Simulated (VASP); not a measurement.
# InSb in VASP: further runs, part 2 of 2

VASP 6.6.1. The steps go on from the part before.

## Step 3: Single point, PBE+D3(BJ) (layers slid over each other)

INCAR

```
SYSTEM = InSb
PREC = Accurate
ENCUT = 400
EDIFF = 1E-6
ISMEAR = 0
SIGMA = 0.05
LREAL = .FALSE.
LASPH = .TRUE.
NELM = 120
ALGO = Normal
ISIF = 2
LWAVE = .FALSE.
LCHARG = .TRUE.
LDIPOL = .TRUE.
IDIPOL = 3
DIPOL = 0.5 0.5 0.377
GGA = PE
IVDW = 12
LELF = .TRUE.
LVHAR = .TRUE.
LVACPOTAV = .TRUE.
NBANDS = 26
GGA_COMPAT = .FALSE.
NELMDL = -8
```

KPOINTS

```
Automatic mesh
0
G
  6 6 1
  0 0 0
```

POSCAR

```
InSb
1.0
    4.6453220953      0.0000000000      0.0000000000
   -2.3226610477      4.0229669433      0.0000000000
    0.0000000000      0.0000000000     19.0491157136
In Sb
2 2
Direct
    0.3333333333      0.6666666667      0.2768925307
    0.2222222222      1.8888888889      0.5170379487
    0.6666666667      0.3333333333      0.2362314381
    0.5555555556      1.5555555556      0.4763768562
```

Potentials or basis: VASP PAW PBE potentials, release 64 (In_d, Sb).

The run is started by

```console
$ cat potpaw_PBE.64/In_d/POTCAR potpaw_PBE.64/Sb/POTCAR > POTCAR
$ mpirun -np 1 vasp_std > vasp.out
```

OUTCAR:

```text
SYSTEM = InSb
   PREC = Accurate
   ENCUT = 400
   EDIFF = 1E-6
   ISMEAR = 0
   LREAL = .FALSE.
   LASPH = .TRUE.
   NELM = 120
   ISIF = 2
   GGA = PE
   IVDW = 12
   NELMDL = -8
 IVDW          = 12

 ion  position               nearest neighbor table
   1  0.333  0.667  0.277-   3 2.79   3 2.79   3 2.79
   2  0.222  0.889  0.517-   4 2.79   4 2.79   4 2.79
   3  0.667  0.333  0.236-   1 2.79   1 2.79   1 2.79
   4  0.556  0.556  0.476-   2 2.79   2 2.79   2 2.79

  LATTYP: Found a hexagonal cell.
 ALAT       =     4.6453220953
 C/A-ratio  =     4.1007093422

  Lattice vectors:

 A1 = (   4.6453220953,   0.0000000000,   0.0000000000)
 A2 = (  -2.3226610477,   4.0229669433,   0.0000000000)
 A3 = (   0.0000000000,   0.0000000000,  19.0491157136)

Analysis of symmetry for initial positions (statically):
=====================================================================
 Subroutine PRICEL returns:
 Original cell was already a primitive cell.

 Routine SETGRP: Setting up the symmetry group for a
 hexagonal supercell.

 Subroutine GETGRP returns: Found  1 space group operations
 (whereof  1 operations were pure point group operations)
[... 166 lines left out ...]

 val. band max:       -0.8740279565   @ k =   0.0000   0.0000   0.0000
 cond. band min:      -0.7416680867   @ k =   0.0000   0.0000   0.0000
 fundamental gap:      0.1323598698
 Fermi energy:        -0.8023828656

 k-point     1 :       0.0000    0.0000    0.0000
  band No.  band energies     occupation
      1     -15.7419      2.00000
      2     -15.6809      2.00000
      3     -15.6789      2.00000
      4     -15.6101      2.00000
      5     -15.6043      2.00000
      6     -15.0916      2.00000
[... 569 lines left out ...]
     25       4.3796      0.00000
     26       4.8568      0.00000

------------------------ aborting loop because EDIFF is reached ----------------------------------------

 Edisp (eV)   -0.77819

 E8    (eV) :    -0.3849

  FORCE on cell =-STRESS in cart. coord.  units (eV):
  Direction    XX          YY          ZZ          XY          YZ          ZX
  --------------------------------------------------------------------------------------
  -------------------------------------------------------------------------------------
  Total      -0.09193    -0.00629    -0.81202    -0.01178     0.19639    -0.38736
  in kB      -0.41375    -0.02832    -3.65462    -0.05303     0.88387    -1.74338
  external pressure =       -1.37 kB  Pullay stress =        0.00 kB

 VOLUME and BASIS-vectors are now :
 -----------------------------------------------------------------------------
  energy-cutoff  :      400.00
  volume of cell :      355.99
      direct lattice vectors                 reciprocal lattice vectors
     4.645322095  0.000000000  0.000000000     0.215270326  0.124286380  0.000000000
    -2.322661048  4.022966943  0.000000000     0.000000000  0.248572761  0.000000000
     0.000000000  0.000000000 19.049115714     0.000000000  0.000000000  0.052495875

 POSITION                                       TOTAL-FORCE (eV/Angst)
 -----------------------------------------------------------------------------------
     -0.00000      2.68198      5.27456         0.023169     -0.001330      0.231723
     -1.03229      3.57597      9.84912         0.053844     -0.025416      0.017544
      2.32266      1.34099      4.50000         0.074856     -0.046181     -0.021343
      1.29037      2.23498      9.07456        -0.151868      0.072927     -0.227924
 -----------------------------------------------------------------------------------
    total drift:                                0.000115     -0.000086     -0.000349

  FREE ENERGIE OF THE ION-ELECTRON SYSTEM (eV)
  ---------------------------------------------------
  free  energy   TOTEN  =       -13.2140797368 eV

  energy  without entropy=      -13.2136900815  energy(sigma->0) =      -13.21388491

 vacuum level on the upper side and lower side of the slab         2.926         4.259
```

OSZICAR:

```text
N       E                     dE             d eps       ncg     rms          rms(c)
DAV:   1     0.242225505961E+03    0.24223E+03   -0.12628E+04  1104   0.915E+02
DAV:   2     0.737268457828E+01   -0.23485E+03   -0.23060E+03  1190   0.260E+02
DAV:   3    -0.122085214796E+02   -0.19581E+02   -0.19497E+02  1308   0.104E+02
[... 17 lines left out ...]
DAV:  21    -0.124358536781E+02   -0.62294E-04   -0.21935E-06  1008   0.492E-03    0.177E-03
DAV:  22    -0.124358738787E+02   -0.20201E-04   -0.70012E-07   992   0.329E-03    0.115E-03
DAV:  23    -0.124358823373E+02   -0.84587E-05   -0.36596E-07   858   0.255E-03    0.441E-04
DAV:  24    -0.124358845119E+02   -0.21745E-05   -0.13697E-07   858   0.145E-03    0.379E-04
DAV:  25    -0.124358851667E+02   -0.65483E-06   -0.40230E-08   818   0.904E-04
   1 F= -.13214080E+02 E0= -.13213885E+02  d E =-.389655E-03
```

stdout:

```text
POSCAR found type information on POSCAR InSb
 POSCAR found :  2 types and       4 ions
 scaLAPACK will be used
 LDA part: xc-table for (Slater+PW92), standard interpolation
 POSCAR, INCAR and KPOINTS ok, starting setup
 FFT: planning ... GRIDC
 FFT: planning ... GRID_SOFT
 FFT: planning ... GRID
 WAVECAR not read
 entering main loop
 -----------------------------------------------------------------------------
|                                                                             |
|           W    W    AA    RRRRR   N    N  II  N    N   GGGG   !!!           |
|           W    W   A  A   R    R  NN   N  II  NN   N  G    G  !!!           |
|           W    W  A    A  R    R  N N  N  II  N N  N  G       !!!           |
|           W WW W  AAAAAA  RRRRR   N  N N  II  N  N N  G  GGG   !            |
|           WW  WW  A    A  R   R   N   NN  II  N   NN  G    G                |
|           W    W  A    A  R    R  N    N  II  N    N   GGGG   !!!           |
|                                                                             |
|     Did not find any points to average over, which means that no vacuum     |
|     field-free region was found. Please increase the size of  your cell     |
|     in the dimension of the dipole correction to obtain accurate            |
|     workfunction values.                                                    |
|                                                                             |
 -----------------------------------------------------------------------------
```

Wall time 1.8 min (1 thread of AMD EPYC 9R45 (Zen 5), shared host); peak memory 0.37 GiB.

What came out:

| Item | Value |
| --- | --- |
| Free energy | -13.2141 eV |
| Largest force | 0.283 eV/Å |
| Band gap on the k mesh | 0.13 eV |
| Dispersion energy per atom | -0.195 eV |

Forces in eV/Å, atoms in the order of the input:
```
In   0.023 -0.001  0.232
In   0.054 -0.025  0.018
Sb   0.075 -0.046 -0.021
Sb  -0.152  0.073 -0.228
```

Caveat: the cell differs from its parent crystal (layers slid over each other); spin-orbit coupling is left out, which moves the levels of the heavy elements.
